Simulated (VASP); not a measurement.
Set up this calculation in VASP 6.6.1, as the native input.

* Task: relaxation of cell and atoms
* Functional: PBE
* Potentials or basis: VASP PAW PBE potentials, release 64 (Al, Ga_d, N)
* Cutoff: 600 eV
* k mesh: 6 × 6 × 6
* Occupations: gaussian, width 0.02 eV
* Spin: no spin polarisation
* Dipole correction: no
* Further INCAR settings: ALGO = Normal; EDIFF = 1e-06; IBRION = 2; EDIFFG = -0.01; NSW = 100; ISIF = 3

The structure of Al2GaN3 lies in POSCAR:

```
Al2GaN3
1.0
    4.7328207577     -2.7307599020      0.0000000000
    4.7328207577      2.7307599020      0.0000000000
    0.0000000000      0.0000000000      5.0985069244
Al Ga N
4 2 6
Direct
    0.8334466298      0.5021708116      0.0002285536
    0.4978291884      0.1665533702      0.0002285536
    0.5021708116      0.8334466298      0.5002285536
    0.1665533702      0.4978291884      0.5002285536
    0.1690788926      0.8309211074      0.0007995407
    0.8309211074      0.1690788926      0.5007995407
    0.1666812512      0.4908873932      0.8752052116
    0.5091126068      0.8333187488      0.8752052116
    0.8243764452      0.1756235548      0.8883329289
    0.1756235548      0.8243764452      0.3883329289
    0.4908873932      0.1666812512      0.3752052116
    0.8333187488      0.5091126068      0.3752052116
```

One way to write it, as run:

INCAR

```
  ALGO = Normal
  EDIFF = 1E-6
  EDIFFG = -0.01
  ENCUT = 600
  GGA = PE
  IBRION = 2
  ISIF = 3
  ISMEAR = 0
  LASPH = True
  LCHARG = False
  LREAL = False
  LWAVE = False
  NELM = 60
  NSW = 100
  PREC = Accurate
  SIGMA = 0.02
```

KPOINTS

```
k-points
0
Gamma
  6 6 6
```

Potentials or basis: VASP PAW PBE potentials, release 64 (Al, Ga_d, N).

Launch:

```sh
$ cat potpaw_PBE.64/Al/POTCAR potpaw_PBE.64/Ga_d/POTCAR potpaw_PBE.64/N/POTCAR > POTCAR
$ mpirun -np 1 vasp_std > vasp.out
```

It gave:

- Relaxed volume: 10.99 Å³/atom
- Relaxed cell: a = 5.466 Å, b = 5.466 Å, c = 5.101 Å, α = 90.00°, β = 90.00°, γ = 59.97°
- Space group after relaxing (to 0.05 Å): Cmc2_1 (No. 36)
- Energy gained by relaxing: 0.0 meV/atom
- Ionic steps: 6
- Pressure after relaxing: 0.0 GPa
- Largest force after relaxing: 0.009 eV/Å
- Band gap on the k mesh: 3.25 eV, direct

It took 14 min on 1 thread of AMD EPYC 9R45 96-Core Processor (Zen 5), with other jobs on the host, peak memory 0.47 GiB.
